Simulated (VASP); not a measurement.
Runs of VASP 6.6.1 on GaN. The structure is that of space group P6_3mc (No. 186), or close to it. The cells are those of the table. 

```csv
cell,gap on the mesh (eV),pressure (GPa),largest force (eV/Å)
"a = 3.283, b = 3.283, c = 5.333 Å, angles 90.0, 90.0, 120.0°, 4 atoms",1.33,-8.6,0.11
"a = 3.232, b = 3.232, c = 5.251 Å, angles 90.0, 90.0, 120.0°, 4 atoms",1.64,(b),0.12
"a = 3.098, b = 3.098, c = 5.033 Å, angles 90.0, 90.0, 120.0°, 4 atoms",2.50,(c),0.16
"a = 3.126, b = 3.126, c = 5.078 Å, angles 90.0, 90.0, 120.0°, 4 atoms",2.32,(a),0.15
"a = 3.258, b = 3.258, c = 5.292 Å, angles 90.0, 90.0, 120.0°, 4 atoms",1.48,-5.4,0.12
```

Alike in all rows: task single point; level PBE; potentials or basis VASP PAW PBE potentials, release 64 (Ga_d, N); no spin polarisation; k mesh 6 × 6 × 4; cutoff (eV) 600; smearing gaussian 0.01 eV.

**Question.** Estimate the missing entries.

**Answer.** (a) 18.8; (b) -1.7; (c) 25.7.

Caveats: the cell stands under tension (at least some runs); the cell stands under pressure (at least some runs).

A k mesh can miss the band edges, and the runs leave out spin-orbit coupling on Ga.

Timing: 5 timed runs behind this (PBE single point; inputs of 4 atoms) took 55 to 91 s of wall time each (median 72 s), on one MPI rank of Intel Xeon 8259CL. Launch command: `mpirun -np 1 vasp_std > vasp.out`. The hosts were shared with other jobs.
